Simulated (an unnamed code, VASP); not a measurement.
**Mo in VASP and in the unnamed code**

```
Mo
1.0
    -0.43411   -0.75191   -5.34131
     5.16926    0.09727    0.47771
    -2.66887   -4.62259   -0.95543
Mo
8
Cartesian
  -0.1628 -0.2820 -2.0030
  -0.3798 -0.6580 -4.6737
  2.5304 -0.0453 -0.4288
  2.3133 -0.4213 -3.0994
  -1.4973 -2.5933 -2.4808
  -1.7143 -2.9692 -5.1514
  1.1959 -2.3566 -0.9065
  0.9789 -2.7326 -3.5772
```

Change from the starting cell: atom 8 moved 0.75 Å; relaxed back.

Alike in both runs: functional PBEsol; k mesh 8 × 6 × 6; occupations gaussian, width 0.15 eV; no spin polarisation.

The unnamed code relaxed the structure, and its values are those at the end. VASP's run is a single point on that final structure, the one shown.

```csv
,VASP,unnamed code
version,VASP 6.6.1,unnamed code
potentials or method,"VASP PAW PBE potentials, release 64 (Mo_sv)","scalar-relativistic, plane waves, PAW"
plane-wave cutoff (eV),500,420
valence electrons in the cell,112,112
```

The unnamed code gave:

| Property | Result |
| --- | --- |
| gap on the k mesh at the Fermi level (eV) | none |
| pressure (GPa) | 0.0 |

Problem. Which values does VASP return?

Solution. gap on the k mesh at the Fermi level (eV): none; pressure (GPa): 0.6.

VASP's potentials were made for PBE, not for PBEsol. A gap of «none» marks a metal or a gap that the smearing closes. With one functional, cell and mesh, what is left measures potentials, basis and numerics.

How long it took:

|  | VASP | unnamed code |
| --- | --- | --- |
| wall time | not given | 289 s |
| run on | 1 core | 2 threads |
| processor | virtual AMD Turin | AMD EPYC 9R45 (Zen 5) |
| launch command | `mpirun -np 1 vasp_std > vasp.out` | `dft run input.yaml --threads 2 --pin off --max-ram 5120MiB --backend cpu --events-out ev --progress --plain --runs-dir out` |

Each time is that of a single run on a host shared with other jobs, which can slow it. The unnamed code's time covers its whole relaxation, of 15 steps. The unnamed code was a development build. These times show the scale of the cost.
